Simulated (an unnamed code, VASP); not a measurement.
**Zn3S2O in VASP and in the unnamed code**

```
Zn S O
1.0
    -1.84371    1.84371    7.57981
     1.84371   -1.84371    7.57981
     1.84371    1.84371   -7.57981
Zn S O
3 2 1
Cartesian
  0.0000 0.0000 10.4100
  0.0000 0.0000 4.7496
  0.0000 0.0000 0.0000
  1.8437 0.0000 6.1624
  1.8437 0.0000 1.4175
  0.0000 1.8437 3.7899
```

Alike in both runs: task single point; functional PBE; k mesh 10 × 10 × 10; occupations gaussian, width 0.02 eV; no spin polarisation.

```csv
,VASP,unnamed code
version,VASP 6.6.1,unnamed code
potentials or method,"VASP PAW PBE potentials, release 64 (Zn, S, O)","scalar-relativistic, plane waves, PAW"
plane-wave cutoff (eV),520,420
valence electrons in the cell,54,54
```

|  | VASP | unnamed code | unnamed code less VASP |
| --- | --- | --- | --- |
| gap on the k mesh at the Fermi level (eV) | 1.11 | 1.11 | +0.003 |
| least direct gap on the mesh (eV) | 1.11 | 1.11 | +0.003 |

How long it took:

- unnamed code: 14 s of wall time on 4 threads of an Arm Neoverse V2, started by `dft run input.yaml --threads 4 --pin off --max-ram 8192MiB --backend cpu --events-out ev --progress --plain --runs-dir out`.

Each run was timed once on a shared host, so it is rough. A time includes anything else that the run computed. The unnamed code was a development build.
